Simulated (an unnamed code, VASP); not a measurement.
Two plane-wave programs on SnO2

POSCAR

```
SnO2
1.0
    3.0620985980      0.0000000000      0.0000000000
   -1.5310492990      2.6518551748      0.0000000000
    0.0000000000      0.0000000000     28.8864204808
Sn O
1 2
Direct
    0.3333333333      0.6666666667      0.3115650832
    0.6666666667      0.3333333333      0.3533667764
    0.6666666667      0.3333333333      0.2697633900
```

Contents of INCAR.step1:

```
ALGO = Normal
DIPOL = 0.5 0.5 0.312
EDIFF = 1E-4
ENCUT = 520
GGA = PE
IDIPOL = 3
ISMEAR = 0
LASPH = T
LCHARG = F
LDIPOL = T
LREAL = F
LWAVE = T
NBANDS = 20
NELM = 60
PREC = Accurate
SIGMA = 0.01
```

File INCAR.step2:

```
ALGO = Normal
DIPOL = 0.5 0.5 0.312
EDIFF = 1E-6
ENCUT = 520
IDIPOL = 3
ISIF = 2
ISMEAR = 0
ISTART = 1
LASPH = T
LCHARG = F
LDIPOL = T
LMIXTAU = T
LREAL = F
LWAVE = F
METAGGA = R2SCAN
NBANDS = 20
NELM = 60
PREC = Accurate
SIGMA = 0.01
```

KPOINTS

```
k-points
0
Gamma
  12 12 1
```

Input for the unnamed code:

```yaml
crystal:
  lattice:
    - [3.062098598, 0.0, 0.0]
    - [-1.531049299, 2.6518551748, 0.0]
    - [0.0, 0.0, 28.8864204808]
  atoms:
    - { symbol: Sn, position: [0.3333333333, 0.6666666667, 0.3115650832] }
    - { symbol: O, position: [0.6666666667, 0.3333333333, 0.3533667764] }
    - { symbol: O, position: [0.6666666667, 0.3333333333, 0.26976339] }
  periodic: [true, true, false]
kpoints:
  mp_grid: { grid: [12, 12, 1] }
  band_path:
    path: [[0.0, 0.0, 0.0], [0.5, 0.0, 0.0], [0.3333333333, 0.3333333333, 0.0]]
    npoints: 1
hamiltonian:
  xc: r2scan
scf:
  occupations: { method: fixed }
  n_extra_bands: 4
output:
  forces: true
  stress: true
  eigenvalues: true
```

Alike in both runs: task single point; functional r2SCAN; k mesh 12 × 12 × 1; no spin polarisation.

```csv
,VASP,unnamed code
version,VASP 6.6.1,unnamed code
potentials or method,"VASP PAW PBE potentials, release 64 (Sn_d, O)","plane waves, PAW"
plane-wave cutoff (eV),520,500
occupations,"gaussian, width 0.01 eV",fixed
valence electrons in the cell,26,26
```

```csv
,VASP,unnamed code,unnamed code less VASP
gap on the k mesh at the Fermi level (eV),1.02,1.04,+0.019
rms of the force components (eV/Å),0.053,0.001,-0.0520
```

VASP's potentials were made for PBE, not for r2SCAN. Atom by atom the forces differ by 0.052 eV/Å (rms over components).

Run times:

|  | unnamed code | VASP |
| --- | --- | --- |
| wall time | 5.7 s | not given |
| run on | 4 threads | 1 core |
| processor | Arm Neoverse V2 | Intel Xeon 6975P-C (Granite Rapids) |
| launch command | `dft run input.yaml --threads 4 --pin off --max-ram 5529MiB --backend cpu --events-out ev --progress --plain --runs-dir out` | `mpirun -np 1 vasp_std > vasp.out` |

Each time is that of a single run on a shared host, so it is rough. A time includes anything else that the run computed. The unnamed code was a development build. These times show the scale of the cost.
